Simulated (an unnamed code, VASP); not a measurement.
# Two plane-wave programs on Si62As

```
Si As
1.0
    10.86000    0.00000    0.00000
     0.00000   10.86000    0.00000
     0.00000    0.00000   10.86000
Si As
62 1
Direct
  0.49982 0.00047 0.99982
  0.62546 0.12602 0.12546
  0.74955 0.25045 0.99908
  0.87398 0.37454 0.12546
  0.75262 0.00851 0.25262
  0.00013 0.99987 0.00076
  0.12141 0.12433 0.12923
  0.24809 0.24957 0.00127
  0.37396 0.37500 0.12500
  0.49974 0.50026 0.99974
  0.62500 0.62604 0.12500
  0.75043 0.75191 0.00127
  0.87567 0.87859 0.12923
  0.24893 0.00007 0.25231
  0.37575 0.12471 0.37529
  0.49908 0.25045 0.24955
  0.62546 0.37454 0.37398
  0.74955 0.50092 0.24955
  0.87529 0.62425 0.37529
  0.50076 0.99987 0.50013
  0.62923 0.12433 0.62141
  0.75262 0.24738 0.49149
  0.87567 0.37077 0.62141
  0.75231 0.00007 0.74893
  0.87529 0.12471 0.87575
  0.99953 0.50018 0.99982
  0.12426 0.62491 0.12620
  0.25051 0.74949 0.00121
  0.37509 0.87574 0.12620
  0.99149 0.24738 0.25262
  0.12141 0.37077 0.37567
  0.24809 0.49873 0.25043
  0.37500 0.62500 0.37524
  0.50127 0.75191 0.25043
  0.62923 0.87859 0.37567
  0.12521 0.12134 0.62521
  0.24893 0.24769 0.49993
  0.37509 0.37380 0.62426
  0.49982 0.50018 0.49953
  0.62620 0.62491 0.62426
  0.75231 0.75107 0.49993
  0.87866 0.87479 0.62521
  0.25053 0.99828 0.75053
  0.37500 0.12476 0.87500
  0.50127 0.24957 0.74809
  0.62500 0.37500 0.87396
  0.75043 0.49873 0.74809
  0.87524 0.62500 0.87500
  0.99993 0.75107 0.25231
  0.12521 0.87479 0.37866
  0.00013 0.49924 0.50013
  0.12581 0.62343 0.62581
  0.25053 0.74947 0.50172
  0.37657 0.87419 0.62581
  0.99993 0.24769 0.74893
  0.12426 0.37380 0.87509
  0.25051 0.49879 0.75051
  0.37526 0.62474 0.87526
  0.50121 0.74949 0.75051
  0.62620 0.87574 0.87509
  0.00172 0.74947 0.75053
  0.12581 0.87419 0.87657
  0.98653 0.01347 0.48653
```

Alike in both runs: functional PBE; dispersion D3(BJ); k mesh 1 × 1 × 1; occupations fermi-dirac, width 0.02 eV; collinear spin.

The unnamed code relaxed the structure, and its values are those at the end. VASP's run is a single point on that final structure, the one shown.

```csv
,VASP,unnamed code
version,VASP 6.6.1,unnamed code
potentials or method,"VASP PAW PBE potentials, release 64 (Si, As)","scalar-relativistic, plane waves, PAW"
plane-wave cutoff (eV),400,420
valence electrons in the cell,253,263
```

|  | VASP | unnamed code | unnamed code less VASP |
| --- | --- | --- | --- |
| rms of the force components (eV/Å) | 0.006 | 0.006 | +0.0004 |
| net moment per atom (μB) | 0.02 | 0.02 | 0.000 |
| size of the moment on the site where the two differ most (μB) | 0.07 | 0.07 | -0.002 |

Site moments also hang on the region over which each program counts them. VASP's potentials hold 253 valence electrons a cell and the unnamed code's 263, so a difference there can come from the potentials and not from the codes.

The k mesh is coarse, so the values compare programs but aren't converged.

Run times:

|  | unnamed code | VASP |
| --- | --- | --- |
| wall time | 45 s | not given |
| run on | 4 threads | 1 core |
| processor | Arm Neoverse V2 | Intel Xeon Platinum 8175M (Skylake/Cascade Lake) |
| launch command | `dft run input.yaml --threads 4 --pin off --max-ram 10240MiB --backend cpu --events-out ev --progress --plain --runs-dir out` | `mpirun -np 1 vasp_gam > vasp.out` |

Each run was timed once on a shared host, so it is rough. The unnamed code's time covers its whole relaxation, of 4 steps. The unnamed code was a development build. These times show the scale of the cost.
